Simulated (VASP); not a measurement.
# Sn3Se (Fm-3m) in VASP: single point with PBE

Aim: the single point of Sn3Se with PBE.

All numbers are computed with VASP 6.6.1; they aren't measurements. Logs are shortened: lines on timing, memory, paths and dates and some standing lists are left out, and cuts for length are marked.

### 1 The cell of the first run

It takes space group Fm-3m (No. 225, cubic). The conventional cell has a = 7.466 Å, b = 7.466 Å, c = 7.466 Å, α = 90.00°, β = 90.00°, γ = 90.00°. Within 4.3 Å of Sn (site symmetry -43m) lie 10 Sn at 3.23 to 3.73 Å and 4 Se at 3.23 Å. Sn (site symmetry m-3m) has 8 Sn at 3.23 Å and 6 Se at 3.73 Å within 4.3 Å. Within 4.3 Å of Se (site symmetry m-3m) lie 14 Sn at 3.23 to 3.73 Å.

### 2 Single point, PBE

INCAR

```
SYSTEM = Sn3Se
ALGO = Normal
EDIFF = 1E-6
ENCUT = 500
GGA = PE
GGA_COMPAT = .False.
ISIF = 2
ISMEAR = 0
LASPH = .True.
LCHARG = .True.
LELF = .True.
LREAL = .False.
LVHAR = .True.
LWAVE = .False.
NBANDS = 32
NELM = 120
PREC = Accurate
SIGMA = 0.1
```

KPOINTS

```
k-points
0
Gamma
  5 5 5
  0 0 0
```

POSCAR

```
Sn3Se
1.0
    0.0000000000      3.7331380000      3.7331380000
    3.7331380000      0.0000000000      3.7331380000
    3.7331380000      3.7331380000      0.0000000000
Sn Se
3 1
Direct
    0.2500000000      0.2500000000      0.2500000000
    0.7500000000      0.7500000000      0.7500000000
    0.5000000000      0.5000000000      0.5000000000
    0.0000000000      0.0000000000      0.0000000000
```

Potentials or basis: VASP PAW PBE potentials, release 64 (Sn_d, Se).

Run with:

```sh
> cat potpaw_PBE.64/Sn_d/POTCAR potpaw_PBE.64/Se/POTCAR > POTCAR
> mpirun -np 1 vasp_std > vasp.out
```

OUTCAR:

```text
SYSTEM = Sn3Se
   EDIFF = 1E-6
   ENCUT = 500
   GGA = PE
   ISIF = 2
   ISMEAR = 0
   LASPH = .True.
   LREAL = .False.
   NELM = 120
   PREC = Accurate

 ion  position               nearest neighbor table
   1  0.250  0.250  0.250-   4 3.23   4 3.23   4 3.23   3 3.23   3 3.23   3 3.23   4 3.23   3 3.23
                             2 3.73   2 3.73   2 3.73   2 3.73   2 3.73   2 3.73
   2  0.750  0.750  0.750-   3 3.23   3 3.23   3 3.23   4 3.23   4 3.23   4 3.23   4 3.23   3 3.23
                             1 3.73   1 3.73   1 3.73   1 3.73   1 3.73   1 3.73
   3  0.500  0.500  0.500-   1 3.23   1 3.23   1 3.23   2 3.23   2 3.23   2 3.23   2 3.23   1 3.23

   4  0.000  0.000  0.000-   2 3.23   2 3.23   2 3.23   1 3.23   1 3.23   1 3.23   2 3.23   1 3.23

  LATTYP: Found a face centered cubic cell.
 ALAT       =     7.4662760000

  Lattice vectors:

 A1 = (   0.0000000000,   3.7331380000,   3.7331380000)
 A2 = (   3.7331380000,   0.0000000000,   3.7331380000)
 A3 = (   3.7331380000,   3.7331380000,   0.0000000000)

Analysis of symmetry for initial positions (statically):
=====================================================================
 Subroutine PRICEL returns:
 Original cell was already a primitive cell.

 Routine SETGRP: Setting up the symmetry group for a
 face centered cubic supercell.

 Subroutine GETGRP returns: Found 48 space group operations
 (whereof 48 operations were pure point group operations)
 out of a pool of 48 trial point group operations.

The static configuration has the point symmetry O_h .

Analysis of symmetry for dynamics (positions and initial velocities):
=====================================================================
 Subroutine PRICEL returns:
 Original cell was already a primitive cell.

 Routine SETGRP: Setting up the symmetry group for a
 face centered cubic supercell.

 Subroutine GETGRP returns: Found 48 space group operations
 (whereof 48 operations were pure point group operations)
 out of a pool of 48 trial point group operations.

The dynamic configuration has the point symmetry O_h .

 Subroutine INISYM returns: Found 48 space group operations
 (whereof 48 operations are pure point group operations),
 and found     1 'primitive' translations

----------------------------------------------------------------------------------------

                                     Primitive cell

  volume of cell :     104.0524

  direct lattice vectors                    reciprocal lattice vectors
     0.000000000  3.733138000  3.733138000    -0.133935579  0.133935579  0.133935579
     3.733138000  0.000000000  3.733138000     0.133935579 -0.133935579  0.133935579
     3.733138000  3.733138000  0.000000000     0.133935579  0.133935579 -0.133935579

  length of vectors
     5.279454390  5.279454390  5.279454390     0.231983228  0.231983228  0.231983228

  position of ions in fractional coordinates (direct lattice)
     0.250000000  0.250000000  0.250000000
     0.750000000  0.750000000  0.750000000
     0.500000000  0.500000000  0.500000000
     0.000000000  0.000000000  0.000000000

  ion indices of the primitive-cell ions
   primitive index   ion index
                 1           1
                 2           2
                 3           3
                 4           4

----------------------------------------------------------------------------------------

 KPOINTS: k-points

Automatic generation of k-mesh.
 Grid dimensions read from file:
 generate k-points for:    5    5    5

 Generating k-lattice:

  Cartesian coordinates                     Fractional coordinates (reciprocal lattice)
    -0.026787116  0.026787116  0.026787116     0.200000000  0.000000000  0.000000000
     0.026787116 -0.026787116  0.026787116     0.000000000  0.200000000  0.000000000
     0.026787116  0.026787116 -0.026787116     0.000000000  0.000000000  0.200000000

  Length of vectors
     0.046396646  0.046396646  0.046396646

  Shift w.r.t. Gamma in fractional coordinates (k-lattice)
     0.000000000  0.000000000  0.000000000

 Subroutine IBZKPT returns following result:
 ===========================================

 Found     10 irreducible k-points:

 Following reciprocal coordinates:
            Coordinates               Weight
  0.000000  0.000000  0.000000      1.000000
  0.200000  0.000000  0.000000      8.000000
  0.400000  0.000000  0.000000      8.000000
  0.200000  0.200000  0.000000      6.000000
  0.400000  0.200000  0.000000     24.000000
 -0.400000  0.200000  0.000000     24.000000
 -0.200000  0.200000  0.000000     12.000000
  0.400000  0.400000  0.000000      6.000000
 -0.400000  0.400000  0.000000     12.000000
 -0.400000  0.400000  0.200000     24.000000
   k-points           NKPTS =     10   k-points in BZ     NKDIM =     10   number of bands    NBANDS=     32
   number of dos      NEDOS =    301   number of ions     NIONS =      4
   total plane-waves  NPLWV =  64000
   dimension x,y,z NGX =    40 NGY =   40 NGZ =   40
   dimension x,y,z NGXF=    80 NGYF=   80 NGZF=   80
   ions per type =               3   1
   NGX,Y,Z   is equivalent  to a cutoff of  12.60, 12.60, 12.60 a.u.
   NGXF,Y,Z  is equivalent  to a cutoff of  25.19, 25.19, 25.19 a.u.
 SYSTEM =  Sn3Se
   PREC   = accura    normal or accurate (medium, high low for compatibility)
   ISTART =      0    job   : 0-new  1-cont  2-samecut
   ICHARG =      2    charge: 1-file 2-atom 10-const
   ISPIN  =      1    spin polarized calculation?
   LNONCOLLINEAR =      F non collinear calculations
   LSORBIT =      F    spin-orbit coupling
   LASPH  =      T    aspherical Exc in radial PAW
   ENCUT  =  500.0 eV  36.75 Ry    6.06 a.u.   9.63  9.63  9.63*2*pi/ulx,y,z
   NELM   =    120;   NELMIN=  2; NELMDL= -5     # of ELM steps
   EDIFF  = 0.1E-05   stopping-criterion for ELM
   LREAL  =      F    real-space projection
[... 7 lines left out ...]
   TEBEG  =    0.0;   TEEND  =   0.0 temperature during run
   PSTRESS=    0.0 pullay stress
   NELECT =      48.0000    total number of electrons
   NUPDOWN=      -1.0000    fix difference up-down
   EMIN   =  10.00;   EMAX   =-10.00  energy-range for DOS
   EFERMI =   0.00;   METHOD = LEGACY
   ISMEAR =     0;   SIGMA  =   0.10  broadening in eV -4-tet -1-fermi 0-gaus
   EFERMI_NEDOS =   21; number of points for ismear=-14 and -15
   IALGO  =     38    algorithm
   IMIX   =      4    mixing-type and parameters
     AMIX     =   0.40;   BMIX     =  1.00
     AMIX_MAG =   1.60;   BMIX_MAG =  1.00
  volume/ion in A,a.u.               =      26.01       175.55
  Fermi-wavevector in a.u.,A,eV,Ry     =   1.264944  2.390397 21.770445  1.600083
  Thomas-Fermi vector in A             =   2.398223
   LORBIT       =      0    0 simple, 1 ext, 2 COOP (PROOUT), +10 PAW based schemes
   GGA     = PE    functional components
   LHFCALC =     F    Hartree Fock is set to
   AEXX    =    0.0000 exact exchange contribution
   IVDW    =     0    specifies the selected vdW correction
   LEPSILON=     F    determine dielectric tensor
   LRPA    =     F    only Hartree local field effects (RPA)
 non-spin polarized calculation
 Gauss-broadening in eV      SIGMA  =   0.10
  energy-cutoff  :      500.00
  volume of cell :      104.05
 maximum number of plane-waves:      2685
   NGX = 19   NGY = 19   NGZ = 19

 number of electron      48.0000025 magnetization

 Free energy of the ion-electron system (eV)
  ---------------------------------------------------
  ext. energy  EPLUGINS =         0.00000000
  ---------------------------------------------------
  free energy    TOTEN  =       -14.87819973 eV

  energy without entropy =      -14.86006086  energy(sigma->0) =      -14.86913029

 E-fermi :   7.1725     XC(G=0): -10.2932

 val. band max:        7.1476860433   @ k =   0.2000   0.0000   0.0000
 cond. band min:       7.2414027093   @ k =  -0.4000   0.4000   0.0000
 fundamental gap:      0.0937166660
 Fermi energy:         7.1725121130

 k-point     1 :       0.0000    0.0000    0.0000
  band No.  band energies     occupation
      1     -14.3387      2.00000
      2     -14.3387      2.00000
      3     -14.3035      2.00000
      4     -14.3035      2.00000
      5     -14.3035      2.00000
      6     -14.3000      2.00000
[... 24 lines left out ...]
     31      13.7712      0.00000
     32      13.7712      0.00000

 k-point     2 :       0.2000    0.0000    0.0000
  band No.  band energies     occupation
      1     -14.3277      2.00000
      2     -14.3277      2.00000
      3     -14.3200      2.00000
      4     -14.3150      2.00000
      5     -14.3150      2.00000
      6     -14.2912      2.00000
[... 24 lines left out ...]
     31      12.2776      0.00000
     32      13.3386      0.00000

 k-point     3 :       0.4000    0.0000    0.0000
  band No.  band energies     occupation
      1     -14.3251      2.00000
      2     -14.3251      2.00000
      3     -14.3136      2.00000
      4     -14.3008      2.00000
      5     -14.3008      2.00000
      6     -14.2854      2.00000
[... 24 lines left out ...]
     31      12.4823      0.00000
     32      15.0115      0.00000

 k-point     4 :       0.2000    0.2000    0.0000
  band No.  band energies     occupation
      1     -14.3327      2.00000
      2     -14.3238      2.00000
      3     -14.3238      2.00000
      4     -14.3190      2.00000
      5     -14.3059      2.00000
      6     -14.2920      2.00000
[... 24 lines left out ...]
     31      12.6751      0.00000
     32      12.6751      0.00000

 k-point     5 :       0.4000    0.2000    0.0000
  band No.  band energies     occupation
      1     -14.3292      2.00000
      2     -14.3270      2.00000
      3     -14.3183      2.00000
      4     -14.3070      2.00000
      5     -14.3017      2.00000
      6     -14.2897      2.00000
[... 94 lines left out ...]
     31      12.9107      0.00000
     32      13.4867      0.00000

 k-point     8 :       0.4000    0.4000    0.0000
  band No.  band energies     occupation
      1     -14.3308      2.00000
      2     -14.3308      2.00000
      3     -14.3224      2.00000
      4     -14.3178      2.00000
      5     -14.2995      2.00000
      6     -14.2829      2.00000
[... 24 lines left out ...]
     31      11.8057      0.00000
     32      12.7745      0.00000

 k-point     9 :      -0.4000    0.4000    0.0000
  band No.  band energies     occupation
      1     -14.3305      2.00000
      2     -14.3233      2.00000
      3     -14.3143      2.00000
      4     -14.3112      2.00000
      5     -14.3095      2.00000
      6     -14.2914      2.00000
[... 24 lines left out ...]
     31      12.3719      0.00000
     32      14.4912      0.00000

 k-point    10 :      -0.4000    0.4000    0.2000
  band No.  band energies     occupation
      1     -14.3265      2.00000
      2     -14.3252      2.00000
      3     -14.3109      2.00000
      4     -14.3096      2.00000
      5     -14.3031      2.00000
      6     -14.2930      2.00000
[... 24 lines left out ...]
     31      12.6698      0.00000
     32      14.7963      0.00000

------------------------ aborting loop because EDIFF is reached ----------------------------------------

  FORCE on cell =-STRESS in cart. coord.  units (eV):
  Direction    XX          YY          ZZ          XY          YZ          ZX
  --------------------------------------------------------------------------------------
  -------------------------------------------------------------------------------------
  Total       -0.0229291     -0.0229291     -0.0229291      0.0000000      0.0000000     -0.0000000
  in kB       -0.3530577     -0.3530577     -0.3530577      0.0000000      0.0000000     -0.0000000
  external PRESSURE =      -0.3530577 kB  Pullay stress =       0.0000000 kB

 VOLUME and BASIS-vectors are now :
 -----------------------------------------------------------------------------
  energy-cutoff  :      500.00
  volume of cell :      104.05
      direct lattice vectors                 reciprocal lattice vectors
     0.000000000  3.733138000  3.733138000    -0.133935579  0.133935579  0.133935579
     3.733138000  0.000000000  3.733138000     0.133935579 -0.133935579  0.133935579
     3.733138000  3.733138000  0.000000000     0.133935579  0.133935579 -0.133935579

 POSITION                                       TOTAL-FORCE (eV/Angst)
 -----------------------------------------------------------------------------------
      1.86657      1.86657      1.86657         0.000000      0.000000      0.000000
      5.59971      5.59971      5.59971        -0.000000     -0.000000     -0.000000
      3.73314      3.73314      3.73314         0.000000     -0.000000      0.000000
      0.00000      0.00000      0.00000         0.000000     -0.000000      0.000000
 -----------------------------------------------------------------------------------
    total drift:                               -0.000000     -0.000000      0.000000

  FREE ENERGIE OF THE ION-ELECTRON SYSTEM (eV)
  ---------------------------------------------------
  free  energy   TOTEN  =       -14.8781997338 eV

  energy  without entropy=      -14.8600608551  energy(sigma->0) =      -14.86913029
```

Wall time 45 s (1 thread of Intel Xeon 8481C, shared host); peak memory 0.24 GiB.

What came out:

```
Free energy : -14.8782 eV
Pressure    : 0.0 GPa
```

Caveat: this odd mesh misses L, so gap, dielectric constants and Born charges aren't listed; spin-orbit coupling is left out, which moves the levels of the heavy elements.
